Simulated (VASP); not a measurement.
A run of VASP 6.6.1 is set up as follows.

File INCAR:

```
PREC = Accurate
ENCUT = 520
EDIFF = 1E-6
ISMEAR = 0
SIGMA = 0.15
LREAL = F
LASPH = T
NELM = 60
ALGO = Normal
ISIF = 2
LWAVE = F
LCHARG = F
GGA = PS
NBANDS = 38
```

Contents of KPOINTS:

```
Automatic mesh
0
Gamma
  10 10 10
```

The input POSCAR:

```
SiNi
1.0
    4.4679769961      0.0000000000      0.1172843961
    0.0000000000      4.4679769961      0.0000000000
    0.1172843961      0.0000000000      4.4679769961
Si Ni
4 4
Direct
    0.8464645287      0.8464645287      0.8464645287
    0.6535354713      0.1535354713      0.3464645287
    0.3464645287      0.6535354713      0.1535354713
    0.1535354713      0.3464645287      0.6535354713
    0.1489904887      0.1489904887      0.1489904887
    0.3510095113      0.8510095113      0.6489904887
    0.6489904887      0.3510095113      0.8510095113
    0.8510095113      0.6489904887      0.3510095113
```

Potentials or basis: VASP PAW PBE potentials, release 64 (Si, Ni).

Command:

```bash
$ cat potpaw_PBE.64/Si/POTCAR potpaw_PBE.64/Ni/POTCAR > POTCAR
$ mpirun -np 1 vasp_std > vasp.out
```

What does it give for the band gap on the k mesh?

Zero (bands 28 and 29 overlap by 1.26 eV).

Estimate the largest force.

0.150 eV/Å.

Stress tensor (GPa, compression positive):
```
 0.97  0.00 -4.21
 0.00  0.20  0.00
-4.21  0.00  0.74
```

Caveat: the cell differs from its parent crystal (strain +0.0525 x Voigt [0, 0, 0, 0, 1, 0]); the PAW data sets were made with another functional, which shifts forces and pressure a little. Spin polarisation is off, so any magnetic state and its effect on volume and gap are missing.

The PBEsol single point behind this (8 atoms in its input) took 15 min on one MPI rank of Intel Xeon Platinum 8175M (Skylake/Cascade Lake). The host was shared with other jobs, which can slow a run.
